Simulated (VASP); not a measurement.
# Ni (Fm-3m) in VASP: a series of runs, part 2 of 2

VASP 6.6.1.

### Step 4. Single point, r2SCAN

This run uses another cell than the first one, of 11.27 Å³/atom.

The input, POSCAR:

```
Ni
1.0
    0.0000000000      1.7796051196      1.7796051196
    1.7796051196      0.0000000000      1.7796051196
    1.7796051196      1.7796051196      0.0000000000
Ni
1
Direct
    0.0000000000      0.0000000000      0.0000000000
```

The input, INCAR.step1:

```
SYSTEM = Ni
  PREC = Accurate
  ENCUT = 520
  ISMEAR = -1
  SIGMA = 0.1
  LREAL = .FALSE.
  LASPH = .TRUE.
  NELM = 80
  NBANDS = 11
  GGA = PE
  ALGO = Normal
  EDIFF = 1E-4
  LWAVE = .TRUE.
  LCHARG = .FALSE.
```

The input, INCAR.step2:

```
SYSTEM = Ni
  PREC = Accurate
  ENCUT = 520
  EDIFF = 1E-6
  ISMEAR = -1
  SIGMA = 0.1
  LREAL = .FALSE.
  LASPH = .TRUE.
  NELM = 80
  ALGO = Normal
  ISIF = 2
  LWAVE = .FALSE.
  LCHARG = .FALSE.
  METAGGA = R2SCAN
  LMIXTAU = .TRUE.
  NBANDS = 11
  ISTART = 1
```

The input, KPOINTS:

```
regular mesh
0
G
  16 16 16
  0 0 0
```

Potentials or basis: VASP PAW PBE potentials, release 64 (Ni).

Launch:

```console
$ cat potpaw_PBE.64/Ni/POTCAR > POTCAR
$ cp INCAR.step1 INCAR
$ mpirun -np 1 vasp_std > vasp.out
$ cp INCAR.step2 INCAR
$ mpirun -np 1 vasp_std > vasp.out
```

OUTCAR:

```text
SYSTEM = Ni
   PREC = Accurate
   ENCUT = 520
   EDIFF = 1E-6
   ISMEAR = -1
   LREAL = .FALSE.
   LASPH = .TRUE.
   NELM = 80
   ISIF = 2
   METAGGA = R2SCAN
   ISTART = 1

 ion  position               nearest neighbor table
   1  0.000  0.000  0.000-

  LATTYP: Found a face centered cubic cell.
 ALAT       =     3.5592102392

  Lattice vectors:

 A1 = (   0.0000000000,   1.7796051196,   1.7796051196)
 A2 = (   1.7796051196,   0.0000000000,   1.7796051196)
 A3 = (   1.7796051196,   1.7796051196,   0.0000000000)

Analysis of symmetry for initial positions (statically):
=====================================================================
 Subroutine PRICEL returns:
 Original cell was already a primitive cell.

 Routine SETGRP: Setting up the symmetry group for a
 face centered cubic supercell.

 Subroutine GETGRP returns: Found 48 space group operations
 (whereof 48 operations were pure point group operations)
 out of a pool of 48 trial point group operations.

The static configuration has the point symmetry O_h .

Analysis of symmetry for dynamics (positions and initial velocities):
=====================================================================
 Subroutine PRICEL returns:
 Original cell was already a primitive cell.

 Routine SETGRP: Setting up the symmetry group for a
 face centered cubic supercell.

 Subroutine GETGRP returns: Found 48 space group operations
 (whereof 48 operations were pure point group operations)
 out of a pool of 48 trial point group operations.

The dynamic configuration has the point symmetry O_h .

 Subroutine INISYM returns: Found 48 space group operations
 (whereof 48 operations are pure point group operations),
 and found     1 'primitive' translations

----------------------------------------------------------------------------------------

                                     Primitive cell

  volume of cell :      11.2720

[... 111 lines left out ...]
   METAGGA = R2SCAN    functional components
   LHFCALC =     F    Hartree Fock is set to
   AEXX    =    0.0000 exact exchange contribution
   IVDW    =     0    specifies the selected vdW correction
   LEPSILON=     F    determine dielectric tensor
   LRPA    =     F    only Hartree local field effects (RPA)
 non-spin polarized calculation
  energy-cutoff  :      520.00
  volume of cell :       11.27
 maximum number of plane-waves:       316
   NGX =  9   NGY =  9   NGZ =  9

 number of electron      10.0000004 magnetization

 Free energy of the ion-electron system (eV)
  ---------------------------------------------------
  ext. energy  EPLUGINS =         0.00000000
  ---------------------------------------------------
  free energy    TOTEN  =       -11.83273439 eV

  energy without entropy =      -11.74343468  energy(sigma->0) =      -11.78808454

 E-fermi :   8.4924     XC(G=0): -14.1122

 val. band max:        8.4850933438   @ k =   0.4375   0.3750   0.0000
 cond. band min:       8.4941845416   @ k =  -0.3750   0.3750   0.1250
 fundamental gap:      0.0090911978
 Fermi energy:         8.4923738606

 k-point     1 :       0.0000    0.0000    0.0000
  band No.  band energies     occupation
      1      -0.4210      2.00000
      2       6.6994      2.00000
      3       6.6994      2.00000
      4       6.6994      2.00000
      5       7.6829      1.99939
      6       7.6830      1.99939
      7      32.9197      0.00000
      8      36.9657      0.00000
      9      36.9657      0.00000
     10      36.9658      0.00000
     11      39.6103      0.00000
[... 309 lines left out ...]
 k-point    24 :      -0.0625    0.0625    0.0000
  band No.  band energies     occupation
      1      -0.0107      2.00000
      2       6.5835      2.00000
      3       6.7823      2.00000
      4       6.7973      2.00000
      5       7.6005      1.99973
      6       7.6995      1.99928
      7      31.4587      0.00000
      8      33.2273      0.00000
      9      35.6297      0.00000
     10      37.5356      0.00000
     11      39.7929      0.00000

 [... further k-points ...]

------------------------ aborting loop because EDIFF is reached ----------------------------------------

  FORCE on cell =-STRESS in cart. coord.  units (eV):
  Direction    XX          YY          ZZ          XY          YZ          ZX
  --------------------------------------------------------------------------------------
  -------------------------------------------------------------------------------------
  Total       -0.9988220     -0.9988220     -0.9988220     -0.0000000     -0.0000000     -0.0000000
  in kB     -141.9703760   -141.9703760   -141.9703760     -0.0000000     -0.0000000     -0.0000000
  external PRESSURE =    -141.9703760 kB  Pullay stress =       0.0000000 kB

 VOLUME and BASIS-vectors are now :
 -----------------------------------------------------------------------------
  energy-cutoff  :      520.00
  volume of cell :       11.27
      direct lattice vectors                 reciprocal lattice vectors
     0.000000000  1.779605120  1.779605120    -0.280961206  0.280961206  0.280961206
     1.779605120  0.000000000  1.779605120     0.280961206 -0.280961206  0.280961206
     1.779605120  1.779605120  0.000000000     0.280961206  0.280961206 -0.280961206

 POSITION                                       TOTAL-FORCE (eV/Angst)
 -----------------------------------------------------------------------------------
      0.00000      0.00000      0.00000         0.000000      0.000000      0.000000
 -----------------------------------------------------------------------------------
    total drift:                               -0.000000     -0.000000     -0.000000

  FREE ENERGIE OF THE ION-ELECTRON SYSTEM (eV)
  ---------------------------------------------------
  free  energy   TOTEN  =       -11.8327343934 eV

  energy  without entropy=      -11.7434346773  energy(sigma->0) =      -11.78808454
```

OUTCAR.step1:

```text
SYSTEM = Ni
   PREC = Accurate
   ENCUT = 520
   ISMEAR = -1
   LREAL = .FALSE.
   LASPH = .TRUE.
[... 552 lines left out ...]
 -----------------------------------------------------------------------------------
      0.00000      0.00000      0.00000         0.000000      0.000000      0.000000
 -----------------------------------------------------------------------------------
    total drift:                               -0.000000     -0.000000     -0.000000

  FREE ENERGIE OF THE ION-ELECTRON SYSTEM (eV)
  ---------------------------------------------------
  free  energy   TOTEN  =        -5.4552855385 eV

  energy  without entropy=       -5.3625429635  energy(sigma->0) =       -5.40891425
```

Run time: 64 s. Hardware: 1 thread of AMD EPYC 7R13 (Zen 3), shared host; peak memory 0.11 GiB.

What came out:

```
Free energy            : -11.8327 eV
Pressure               : -14.2 GPa
Band gap on the k mesh : zero (bands 5 and 6 overlap by 1.01 eV)
```

Levels at points of the mesh, in eV from the Fermi level:
| k point | band 2 | band 3 | band 4 | band 5 | band 6 | band 7 | band 8 | band 9 |
| --- | --- | --- | --- | --- | --- | --- | --- | --- |
| (0.00, 0.00, 0.00) | -1.79 | -1.79 | -1.79 | -0.81 | -0.81 | 24.43 | 28.47 | 28.47 |
| (0.50, 0.00, 0.00) | -1.88 | -1.88 | -0.09 | -0.05 | -0.05 | 6.09 | 22.95 | 25.47 |
| (0.50, 0.50, 0.00) | -3.61 | -0.12 | 0.16 | 0.16 | 2.70 | 9.57 | 15.44 | 15.44 |

Caveat: the cell stands under tension; the PAW data sets were made with another functional, which shifts forces and pressure a little; the run has no spin polarisation.
